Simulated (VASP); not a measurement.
# GaGe3 (Pm-3m) in VASP: notebook, part 2 of 2

VASP 6.6.1. Earlier steps stand in the parts before.

### Step 3. Relaxation of cell and atoms, PBE

This run uses another cell than the first one, of 25.30 Å³/atom.

Input file INCAR:

```
ALGO = Normal
EDIFF = 1E-7
EDIFFG = -0.02
ENCUT = 500
GGA = PE
GGA_COMPAT = False
IBRION = 2
ISIF = 3
ISMEAR = 0
LASPH = True
LCHARG = False
LREAL = False
LWAVE = False
NELM = 120
NELMIN = 4
NSW = 80
PREC = Accurate
SIGMA = 0.1
```

Input file KPOINTS:

```
k-points
0
Gamma
  5 5 5
```

Input file POSCAR:

```
GaGe3
1.0
    4.6600000000      0.0000000000      0.0000000000
    0.0000000000      4.6600000000      0.0000000000
    0.0000000000      0.0000000000      4.6600000000
Ga Ge
1 3
Direct
    0.0000000000      0.0000000000      0.0000000000
    0.5000000000      0.0000000000      0.0000000000
    0.0000000000      0.0000000000      0.5000000000
    0.0000000000      0.5000000000      0.0000000000
```

Potentials or basis: VASP PAW PBE potentials, release 64 (Ga_d, Ge_d).

Command:

```
> cat potpaw_PBE.64/Ga_d/POTCAR potpaw_PBE.64/Ge_d/POTCAR > POTCAR
> mpirun -np 1 vasp_std > vasp.out
```

OUTCAR:

```text
EDIFF = 1E-7
   EDIFFG = -0.02
   ENCUT = 500
   GGA = PE
   IBRION = 2
   ISIF = 3
   ISMEAR = 0
   LASPH = True
   LREAL = False
   NELM = 120
   NELMIN = 4
   NSW = 80
   PREC = Accurate

 ion  position               nearest neighbor table
   1  0.000  0.000  0.000-   2 2.33   3 2.33   4 2.33   3 2.33   4 2.33   2 2.33
   2  0.500  0.000  0.000-   1 2.33   1 2.33
   3  0.000  0.000  0.500-   1 2.33   1 2.33
   4  0.000  0.500  0.000-   1 2.33   1 2.33

  LATTYP: Found a simple cubic cell.
 ALAT       =     4.6600000000

  Lattice vectors:

 A1 = (   4.6600000000,   0.0000000000,   0.0000000000)
 A2 = (   0.0000000000,   4.6600000000,   0.0000000000)
 A3 = (   0.0000000000,   0.0000000000,   4.6600000000)

Analysis of symmetry for initial positions (statically):
=====================================================================
 Subroutine PRICEL returns:
 Original cell was already a primitive cell.

 Routine SETGRP: Setting up the symmetry group for a
 simple cubic supercell.

 Subroutine GETGRP returns: Found 48 space group operations
 (whereof 48 operations were pure point group operations)
 out of a pool of 48 trial point group operations.

[... 141 lines left out ...]
   NGX = 17   NGY = 17   NGZ = 17

--------------------------------------- Ionic step        1  -------------------------------------------

 number of electron      55.0000038 magnetization

 Free energy of the ion-electron system (eV)
  ---------------------------------------------------
  ext. energy  EPLUGINS =         0.00000000
  ---------------------------------------------------
  free energy    TOTEN  =       -12.08312068 eV

  energy without entropy =      -12.06118890  energy(sigma->0) =      -12.07215479

------------------------ aborting loop because EDIFF is reached ----------------------------------------

  FORCE on cell =-STRESS in cart. coord.  units (eV):
  Direction    XX          YY          ZZ          XY          YZ          ZX
  --------------------------------------------------------------------------------------
  -------------------------------------------------------------------------------------
  Total        7.7484724      7.7484724      7.7484724     -0.0000000      0.0000000     -0.0000000
  in kB      122.6786308    122.6786308    122.6786308     -0.0000000      0.0000000     -0.0000000
  external PRESSURE =     122.6786308 kB  Pullay stress =       0.0000000 kB
[... 101 lines left out ...]
--------------------------------------- Ionic step        4  -------------------------------------------

 number of electron      55.0000063 magnetization

 Free energy of the ion-electron system (eV)
  ---------------------------------------------------
  ext. energy  EPLUGINS =         0.00000000
  ---------------------------------------------------
  free energy    TOTEN  =       -12.88939058 eV

  energy without entropy =      -12.87388014  energy(sigma->0) =      -12.88163536

 E-fermi :   2.2530     XC(G=0):  -8.3235

 val. band max:        2.0239307113   @ k =   0.2000   0.2000   0.2000
 cond. band min:       2.2604746383   @ k =   0.4000   0.4000   0.0000
 fundamental gap:      0.2365439270
 Fermi energy:         2.2530312819

 k-point     1 :       0.0000    0.0000    0.0000
  band No.  band energies     occupation
      1     -22.8060      2.00000
      2     -22.8060      2.00000
      3     -22.8018      2.00000
      4     -22.8018      2.00000
      5     -22.8018      2.00000
      6     -22.7929      2.00000
[... 380 lines left out ...]
  FREE ENERGIE OF THE ION-ELECTRON SYSTEM (eV)
  ---------------------------------------------------
  free  energy   TOTEN  =       -12.8893905751 eV

  energy  without entropy=      -12.8738801430  energy(sigma->0) =      -12.88163536

 reached required accuracy - stopping structural energy minimisation
```

CONTCAR:

```text
GaGe3
   1.00000000000000
     5.0317257040090064    0.0000000000000000   -0.0000000000000000
    -0.0000000000000000    5.0317257040090064   -0.0000000000000000
     0.0000000000000000    0.0000000000000000    5.0317257040090064
  Ga              Ge
     1     3
Direct
     0.0000000000000000    0.0000000000000000    0.0000000000000000
     0.5000000000000000    0.0000000000000000    0.0000000000000000
     0.0000000000000000    0.0000000000000000    0.5000000000000000
     0.0000000000000000    0.5000000000000000    0.0000000000000000

  0.00000000E+00  0.00000000E+00  0.00000000E+00
  0.00000000E+00  0.00000000E+00  0.00000000E+00
  0.00000000E+00  0.00000000E+00  0.00000000E+00
  0.00000000E+00  0.00000000E+00  0.00000000E+00
```

Wall time 1.7 min (1 thread of Intel Xeon 8481C, shared host); peak memory 0.22 GiB.

What came out:

```yaml
Free_energy: -12.8894 eV
Relaxed_volume: 31.85 Å³/atom
Relaxed_cell: a = 5.032 Å, b = 5.032 Å, c = 5.032 Å, α = 90.00°, β = 90.00°, γ = 90.00°
Space_group_after_relaxing_to_0.1_Å: Pm-3m (No. 221)
Energy_gained_by_relaxing: 201.6 meV/atom
Ionic_steps: 4
Pressure_after_relaxing: 0.0 GPa
Band_gap_on_the_k_mesh: zero (an odd number of electrons rules out a gap without spin polarisation)
```

Step by step:
```
step  energy change (eV)  largest force (eV/Å)  pressure (GPa)  volume (Å³)
   1              0.0000                0.0000           12.27       101.19
   2             -0.7881                0.0000           -1.11       132.30
   3             -0.8061                0.0000            0.12       126.84
   4             -0.8063                0.0000           -0.03       127.39
```

Final structure:
```cif
data_structure
_symmetry_space_group_name_H-M 'P 1'
_symmetry_Int_Tables_number 1
_cell_length_a 5.0317
_cell_length_b 5.0317
_cell_length_c 5.0317
_cell_angle_alpha 90.000
_cell_angle_beta 90.000
_cell_angle_gamma 90.000
_cell_volume 127.39
loop_
_atom_site_label
_atom_site_type_symbol
_atom_site_fract_x
_atom_site_fract_y
_atom_site_fract_z
_atom_site_occupancy
Ga1 Ga 0.00000 0.00000 0.00000 1
Ge1 Ge 0.50000 0.00000 0.00000 1
Ge2 Ge 0.00000 0.00000 0.50000 1
Ge3 Ge 0.00000 0.50000 0.00000 1
```

Levels at points of the mesh, in eV from the Fermi level:
```csv
k point,band 25,band 26,band 27,band 28,band 29,band 30
"(0.00, 0.00, 0.00)",-3.86,-3.86,-1.70,1.43,1.43,1.43
```

Caveat: the volume moved by over 15 % at a fixed basis, so the end points are rough; an odd number of electrons without spin polarisation forces a metal; a magnetic or distorted state may lie lower.

The gap in the log of VASP goes by the Fermi energy; the results here count the filled bands.